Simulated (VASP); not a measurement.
Set up this calculation in VASP 6.6.1, as the native input.

* Task: single point
* Functional: PBE
* Potentials or basis: VASP PAW PBE potentials, release 64 (V_sv)
* Cutoff: 500 eV
* k mesh: 14 × 14 × 14
* Occupations: tetrahedron
* Spin: collinear spin, ferromagnetic start
* Starting moments: [2.0] μB
* Dipole correction: no
* Further INCAR settings: ALGO = Normal; EDIFF = 1e-06; NBANDS = 16

The structure of V lies in POSCAR:

```
V
1.0
   -1.5133500000      1.5133500000      1.5133500000
    1.5133500000     -1.5133500000      1.5133500000
    1.5133500000      1.5133500000     -1.5133500000
V
1
Direct
    0.0000000000      0.0000000000      0.0000000000
```

These files were run (other wordings do the same):

INCAR

```
SYSTEM = V
PREC     = Accurate       ! precision mode
ENCUT    = 500            ! plane-wave cutoff, eV
EDIFF    = 1E-6           ! SCF threshold, eV
ISMEAR   = -5             ! smearing method
SIGMA    = 0.1            ! smearing width, eV
LREAL    = .FALSE.        ! projectors in reciprocal space
LASPH    = .TRUE.         ! aspherical terms in the spheres
NELM     = 200            ! most SCF steps
ALGO     = Normal         ! electronic algorithm
ISIF     = 2              ! what is computed and relaxed
LWAVE    = .FALSE.        ! write WAVECAR
LCHARG   = .TRUE.         ! write CHGCAR
ISPIN    = 2              ! spin polarisation
MAGMOM   = 2              ! initial moments
LORBIT   = 11             ! projections on sites
LMAXMIX  = 4              ! l up to which the mixer works
GGA      = PE             ! functional
LELF     = .TRUE.         ! ELF
LVHAR    = .TRUE.       
NBANDS   = 16             ! bands
GGA_COMPAT= .FALSE.
```

KPOINTS

```
regular mesh
0
G
  14 14 14
  0 0 0
```

Potentials or basis: VASP PAW PBE potentials, release 64 (V_sv).

Command:

```sh
$ cat potpaw_PBE.64/V_sv/POTCAR > POTCAR
$ mpirun -np 1 vasp_std > vasp.out
```

Results of the run:

```
Pressure                                              : -5.1 GPa
Net moment                                            : 0.00 μB per cell
Valence electrons inside the program's atomic spheres : V 11.60
```

Caveat: the cell stands under tension; the moments typed at the start vanished in this run; tetrahedron occupations give inexact forces and stress in metals.

It used 67 s of CPU time on 1 thread of Intel Xeon 8481C, on a shared host.
